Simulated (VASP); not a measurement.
The system is NaCl.

```
Na Cl
1.0
     4.02673    0.00000    0.00000
    -2.01337    3.48725    0.00000
     0.00000    0.00000   16.43909
Na Cl
5 5
Direct
  0.00000 0.00000 0.00000
  0.33333 0.66667 0.20000
  0.66667 0.33333 0.40000
  0.00000 0.00000 0.60000
  0.33333 0.66667 0.80000
  0.66667 0.33333 0.10000
  0.00000 0.00000 0.30000
  0.33333 0.66667 0.50000
  0.66667 0.33333 0.70000
  0.66667 0.33333 0.90000
```

```yaml
Program: VASP 6.6.1
Task: relaxation of cell and atoms
Functional: PBE
Potentials_or_basis: VASP PAW PBE potentials, release 64 (Na_pv, Cl)
Cutoff: 500 eV
k_mesh: 9 × 9 × 3
Occupations: gaussian, width 0.02 eV
Spin: no spin polarisation
```

At the start: pressure 0.4 GPa; volume 23.08 Å³/atom.

**Question.** How do energy, volume and symmetry change on relaxing?

**Answer.** Over 13 steps the energy falls by 9.3 meV/atom and the volume is 23.26 Å³/atom (+0.8 %); space group P-3m1 (No. 164, to 0.1 Å) before and after.

The path:
```
step  energy change (eV)  largest force (eV/Å)  pressure (GPa)  volume (Å³)
   1              0.0000                0.3518            0.42       230.84
   2             -0.0404                0.2442            0.14       232.85
   3             -0.0708                0.0988           -0.46       237.79
   4             -0.0724                0.0898           -0.36       236.90
   5             -0.0789                0.0821           -0.16       234.70
   6             -0.0818                0.0711            0.11       231.92
   7             -0.0844                0.0541            0.10       232.07
   8             -0.0892                0.0620            0.05       232.50
   9             -0.0858                0.1200           -0.03       233.38
  10             -0.0899                0.0783            0.02       232.77
  11             -0.0927                0.0263           -0.03       233.29
  12             -0.0930                0.0172           -0.06       233.56
  13             -0.0932                0.0100            0.04       232.60
```

Final structure:
```
Na Cl
1.0
     3.97857    0.00000    0.00000
    -1.98929    3.44554    0.00000
     0.00000    0.00000   16.96784
Na Cl
5 5
Direct
  0.00000 0.00000 0.00380
  0.33333 0.66667 0.20487
  0.66667 0.33333 0.40000
  0.00000 0.00000 0.59513
  0.33333 0.66667 0.79620
  0.66667 0.33333 0.10740
  0.00000 0.00000 0.30244
  0.33333 0.66667 0.49756
  0.66667 0.33333 0.69260
  0.66667 0.33333 0.90000
```

The PBE cell relaxation behind this (10 atoms in its input) took 26 min on one MPI rank of Intel Xeon 6975P-C (Granite Rapids). Launch command: `mpirun -np 1 vasp_std > vasp.out`. The host was shared with other jobs, which can slow a run.
